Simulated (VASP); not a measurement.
# Na2GaCl3 (P6/mmm) in VASP: single point with PBE

Aim: the single point of Na2GaCl3 with PBE.

Program: VASP 6.6.1. These are calculated values, not measurements. Logs are shortened: lines on timing, memory, paths and dates and some standing lists are left out, and cuts for length are marked.

### 1 The cell of the first run

The structure is hexagonal, space group P6/mmm (No. 191). The conventional cell has a = 7.069 Å, b = 7.069 Å, c = 3.723 Å, α = 90.00°, β = 90.00°, γ = 120.00°. Na (site symmetry -6m2) has 6 Cl at 2.76 Å and 2 Na at 3.72 Å within 3.8 Å. Ga (site symmetry 6/mmm) has 2 Ga at 3.72 Å and 12 Cl at 3.99 Å and 6 Na at 4.08 Å within 4.9 Å. Cl (site symmetry mmm) has 4 Na at 2.76 Å and 6 Cl at 3.53 to 3.72 Å within 3.8 Å.

The cell was generated, and may not be a known phase.

### 2 Single point, PBE

Input file INCAR:

```
  PREC = Accurate
  ENCUT = 500
  EDIFF = 1E-6
  ISMEAR = 0
  SIGMA = 0.15
  LREAL = F
  LASPH = T
  NELM = 120
  ALGO = Normal
  ISIF = 2
  LWAVE = F
  LCHARG = T
  GGA = PE
  LELF = T
  LVHAR = T
  NBANDS = 33
  GGA_COMPAT = F
```

Input file KPOINTS:

```
regular mesh
0
Gamma
  2 2 3
```

Input file POSCAR:

```
Na2GaCl3
1.0
    7.0690580246     -0.0000000031      0.0000000000
   -3.5345290097      6.1219838317      0.0000000000
    0.0000000000      0.0000000000      3.7231999238
Na Ga Cl
2 1 3
Direct
    0.3333333333      0.6666666667      0.0000000000
    0.6666666667      0.3333333333      0.0000000000
    0.0000000000      0.0000000000      0.0000000000
    0.5000000000      0.0000000000      0.5000000000
    0.5000000000      0.5000000000      0.5000000000
    0.0000000000      0.5000000000      0.5000000000
```

Potentials or basis: VASP PAW PBE potentials, release 64 (Na_pv, Ga_d, Cl).

Started as:

```
$ cat potpaw_PBE.64/Na_pv/POTCAR potpaw_PBE.64/Ga_d/POTCAR potpaw_PBE.64/Cl/POTCAR > POTCAR
$ mpirun -np 1 vasp_std > vasp.out
```

OUTCAR:

```text
PREC = Accurate
   ENCUT = 500
   EDIFF = 1E-6
   ISMEAR = 0
   LREAL = F
   LASPH = T
   NELM = 120
   ISIF = 2
   GGA = PE

 ion  position               nearest neighbor table
   1  0.333  0.667  0.000-
   2  0.667  0.333  0.000-
   3  0.000  0.000  0.000-
   4  0.500  0.000  0.500-
   5  0.500  0.500  0.500-
   6  0.000  0.500  0.500-

  LATTYP: Found a hexagonal cell.
 ALAT       =     7.0690580246
 C/A-ratio  =     0.5266896821

  Lattice vectors:

 A1 = (   7.0690580246,  -0.0000000031,   0.0000000000)
 A2 = (  -3.5345290097,   6.1219838317,   0.0000000000)
 A3 = (   0.0000000000,   0.0000000000,   3.7231999238)

Analysis of symmetry for initial positions (statically):
=====================================================================
 Subroutine PRICEL returns:
 Original cell was already a primitive cell.

 Routine SETGRP: Setting up the symmetry group for a
 hexagonal supercell.

 Subroutine GETGRP returns: Found 24 space group operations
 (whereof 24 operations were pure point group operations)
 out of a pool of 24 trial point group operations.

The static configuration has the point symmetry D_6h.

Analysis of symmetry for dynamics (positions and initial velocities):
=====================================================================
 Subroutine PRICEL returns:
 Original cell was already a primitive cell.

 Routine SETGRP: Setting up the symmetry group for a
 hexagonal supercell.

 Subroutine GETGRP returns: Found 24 space group operations
 (whereof 24 operations were pure point group operations)
 out of a pool of 24 trial point group operations.

The dynamic configuration has the point symmetry D_6h.

 Subroutine INISYM returns: Found 24 space group operations
 (whereof 24 operations are pure point group operations),
 and found     1 'primitive' translations

----------------------------------------------------------------------------------------

                                     Primitive cell

  volume of cell :     161.1277

  direct lattice vectors                    reciprocal lattice vectors
     7.069058025 -0.000000003  0.000000000     0.141461563  0.081672872  0.000000000
    -3.534529010  6.121983832  0.000000000     0.000000000  0.163345743  0.000000000
     0.000000000  0.000000000  3.723199924     0.000000000  0.000000000  0.268586168

  length of vectors
     7.069058025  7.069058025  3.723199924     0.163345743  0.163345743  0.268586168

  position of ions in fractional coordinates (direct lattice)
     0.333333333  0.666666667  0.000000000
     0.666666667  0.333333333  0.000000000
     0.000000000  0.000000000  0.000000000
     0.500000000  1.000000000  0.500000000
     0.500000000  0.500000000  0.500000000
     0.000000000  0.500000000  0.500000000

  ion indices of the primitive-cell ions
   primitive index   ion index
                 1           1
                 2           2
                 3           3
                 4           4
                 5           5
                 6           6

----------------------------------------------------------------------------------------

 KPOINTS: regular mesh

Automatic generation of k-mesh.
 Grid dimensions read from file:
 generate k-points for:    2    2    3

 Generating k-lattice:

  Cartesian coordinates                     Fractional coordinates (reciprocal lattice)
     0.070730782  0.040836436  0.000000000     0.500000000  0.000000000  0.000000000
     0.000000000  0.081672872  0.000000000    -0.000000000  0.500000000  0.000000000
     0.000000000  0.000000000  0.089528723     0.000000000  0.000000000  0.333333333

  Length of vectors
     0.081672872  0.081672872  0.089528723

  Shift w.r.t. Gamma in fractional coordinates (k-lattice)
     0.000000000  0.000000000  0.000000000

 Subroutine IBZKPT returns following result:
 ===========================================

 Found      4 irreducible k-points:

 Following reciprocal coordinates:
            Coordinates               Weight
  0.000000  0.000000  0.000000      1.000000
  0.500000 -0.000000  0.000000      3.000000
  0.000000  0.000000  0.333333      2.000000
  0.500000 -0.000000  0.333333      6.000000
   k-points           NKPTS =      4   k-points in BZ     NKDIM =      4   number of bands    NBANDS=     33
   number of dos      NEDOS =    301   number of ions     NIONS =      6
   total plane-waves  NPLWV =  81648
   dimension x,y,z NGX =    54 NGY =   54 NGZ =   28
   dimension x,y,z NGXF=   108 NGYF=  108 NGZF=   56
   ions per type =               2   1   3
   NGX,Y,Z   is equivalent  to a cutoff of  12.70, 12.70, 12.50 a.u.
   NGXF,Y,Z  is equivalent  to a cutoff of  25.40, 25.40, 25.00 a.u.
 SYSTEM =  unknown system
   PREC   = accura    normal or accurate (medium, high low for compatibility)
   ISTART =      0    job   : 0-new  1-cont  2-samecut
   ICHARG =      2    charge: 1-file 2-atom 10-const
   ISPIN  =      1    spin polarized calculation?
   LNONCOLLINEAR =      F non collinear calculations
   LSORBIT =      F    spin-orbit coupling
   LASPH  =      T    aspherical Exc in radial PAW
   ENCUT  =  500.0 eV  36.75 Ry    6.06 a.u.  12.89 12.89  6.79*2*pi/ulx,y,z
   NELM   =    120;   NELMIN=  2; NELMDL= -5     # of ELM steps
   EDIFF  = 0.1E-05   stopping-criterion for ELM
   LREAL  =      F    real-space projection
   EDIFFG = 0.1E-04   stopping-criterion for IOM
   NSW    =      0    number of steps for IOM
   IBRION =     -1    ionic relax: 0-MD 1-quasi-New 2-CG
   NFREE  =      0    steps in history (QN), initial steepest desc. (CG)
   ISIF   =      2    stress and relaxation
   ISYM   =      2    0-nonsym 1-usesym 2-fastsym
   POTIM  = 0.5000    time-step for ionic-motion
   TEBEG  =    0.0;   TEEND  =   0.0 temperature during run
   PSTRESS=    0.0 pullay stress
   NELECT =      48.0000    total number of electrons
   NUPDOWN=      -1.0000    fix difference up-down
   EMIN   =  10.00;   EMAX   =-10.00  energy-range for DOS
   EFERMI =   0.00;   METHOD = LEGACY
   ISMEAR =     0;   SIGMA  =   0.15  broadening in eV -4-tet -1-fermi 0-gaus
   EFERMI_NEDOS =   21; number of points for ismear=-14 and -15
   IALGO  =     38    algorithm
   IMIX   =      4    mixing-type and parameters
     AMIX     =   0.40;   BMIX     =  1.00
     AMIX_MAG =   1.60;   BMIX_MAG =  1.00
  volume/ion in A,a.u.               =      26.85       181.22
  Fermi-wavevector in a.u.,A,eV,Ry     =   1.093365  2.066160 16.265048  1.195447
  Thomas-Fermi vector in A             =   2.229649
   LORBIT       =      0    0 simple, 1 ext, 2 COOP (PROOUT), +10 PAW based schemes
   GGA     = PE    functional components
   LHFCALC =     F    Hartree Fock is set to
   AEXX    =    0.0000 exact exchange contribution
   IVDW    =     0    specifies the selected vdW correction
   LEPSILON=     F    determine dielectric tensor
   LRPA    =     F    only Hartree local field effects (RPA)
 non-spin polarized calculation
 Gauss-broadening in eV      SIGMA  =   0.15
  energy-cutoff  :      500.00
  volume of cell :      161.13
 maximum number of plane-waves:      4099
 NGX is ok and might be reduce to    54

 number of electron      48.0000024 magnetization

 Free energy of the ion-electron system (eV)
  ---------------------------------------------------
  ext. energy  EPLUGINS =         0.00000000
  ---------------------------------------------------
  free energy    TOTEN  =       -18.00601681 eV

  energy without entropy =      -18.00601681  energy(sigma->0) =      -18.00601681

 E-fermi :   0.5339     XC(G=0):  -7.8490

 val. band max:       -0.1947972163   @ k =   0.0000   0.0000   0.3333
 cond. band min:       1.2866853114   @ k =   0.0000   0.0000   0.3333
 fundamental gap:      1.4814825277
 Fermi energy:         0.5338584144

 k-point     1 :       0.0000    0.0000    0.0000
  band No.  band energies     occupation
      1     -21.3894      2.00000
      2     -21.3894      2.00000
      3     -21.3771      2.00000
      4     -21.3771      2.00000
      5     -21.3249      2.00000
      6     -21.3225      2.00000
[... 25 lines left out ...]
     32       8.4525      0.00000
     33       9.8528      0.00000

 k-point     2 :       0.5000   -0.0000    0.0000
  band No.  band energies     occupation
      1     -21.3899      2.00000
      2     -21.3858      2.00000
      3     -21.3808      2.00000
      4     -21.3767      2.00000
      5     -21.3241      2.00000
      6     -21.3233      2.00000
[... 25 lines left out ...]
     32       8.9931      0.00000
     33       9.2074      0.00000

 k-point     3 :       0.0000    0.0000    0.3333
  band No.  band energies     occupation
      1     -21.3832      2.00000
      2     -21.3832      2.00000
      3     -21.3745      2.00000
      4     -21.3745      2.00000
      5     -21.3503      2.00000
      6     -21.3417      2.00000
[... 25 lines left out ...]
     32       9.0057      0.00000
     33       9.1938      0.00000

 k-point     4 :       0.5000   -0.0000    0.3333
  band No.  band energies     occupation
      1     -21.3836      2.00000
      2     -21.3808      2.00000
      3     -21.3771      2.00000
      4     -21.3741      2.00000
      5     -21.3474      2.00000
      6     -21.3445      2.00000
[... 25 lines left out ...]
     32       8.6763      0.00000
     33       8.8257      0.00000

------------------------ aborting loop because EDIFF is reached ----------------------------------------

  FORCE on cell =-STRESS in cart. coord.  units (eV):
  Direction    XX          YY          ZZ          XY          YZ          ZX
  --------------------------------------------------------------------------------------
  -------------------------------------------------------------------------------------
  Total        0.3799224      0.3799224      0.1546744     -0.0000000     -0.0000000      0.0000000
  in kB        3.7777687      3.7777687      1.5380089     -0.0000000     -0.0000000      0.0000000
  external PRESSURE =       3.0311821 kB  Pullay stress =       0.0000000 kB

 VOLUME and BASIS-vectors are now :
 -----------------------------------------------------------------------------
  energy-cutoff  :      500.00
  volume of cell :      161.13
      direct lattice vectors                 reciprocal lattice vectors
     7.069058025 -0.000000003  0.000000000     0.141461563  0.081672872  0.000000000
    -3.534529010  6.121983832  0.000000000     0.000000000  0.163345743  0.000000000
     0.000000000  0.000000000  3.723199924     0.000000000  0.000000000  0.268586168

 POSITION                                       TOTAL-FORCE (eV/Angst)
 -----------------------------------------------------------------------------------
      0.00000      4.08132      0.00000         0.000000     -0.000000      0.000000
      3.53453      2.04066      0.00000        -0.000000      0.000000     -0.000000
      0.00000      0.00000      0.00000        -0.000000     -0.000000      0.000000
      3.53453     -0.00000      1.86160        -0.000000     -0.000000      0.000000
      1.76726      3.06099      1.86160        -0.000000     -0.000000      0.000000
     -1.76726      3.06099      1.86160        -0.000000     -0.000000      0.000000
 -----------------------------------------------------------------------------------
    total drift:                               -0.000000      0.000000      0.000000

  FREE ENERGIE OF THE ION-ELECTRON SYSTEM (eV)
  ---------------------------------------------------
  free  energy   TOTEN  =       -18.0060168119 eV

  energy  without entropy=      -18.0060168119  energy(sigma->0) =      -18.00601681
```

Wall time 31 s (1 thread of Intel Xeon 8481C, shared host); peak memory 0.26 GiB.

Results:

| Property | Result |
| --- | --- |
| Free energy | -18.0060 eV |
| Pressure | 0.3 GPa |
| Band gap on the k mesh | 1.48 eV |

Levels at points of the mesh, in eV from the valence-band top:
| k point | band 22 | band 23 | band 24 | band 25 | band 26 | band 27 |
| --- | --- | --- | --- | --- | --- | --- |
| (0.00, 0.00, 0.00) | -0.28 | -0.10 | -0.10 | 2.99 | 2.99 | 5.20 |
| (0.50, 0.00, 0.00) | -0.42 | -0.31 | -0.12 | 1.89 | 2.71 | 5.12 |

Caveat: the k points lie up to 0.56 Å⁻¹ apart. A k mesh can miss the band edges.
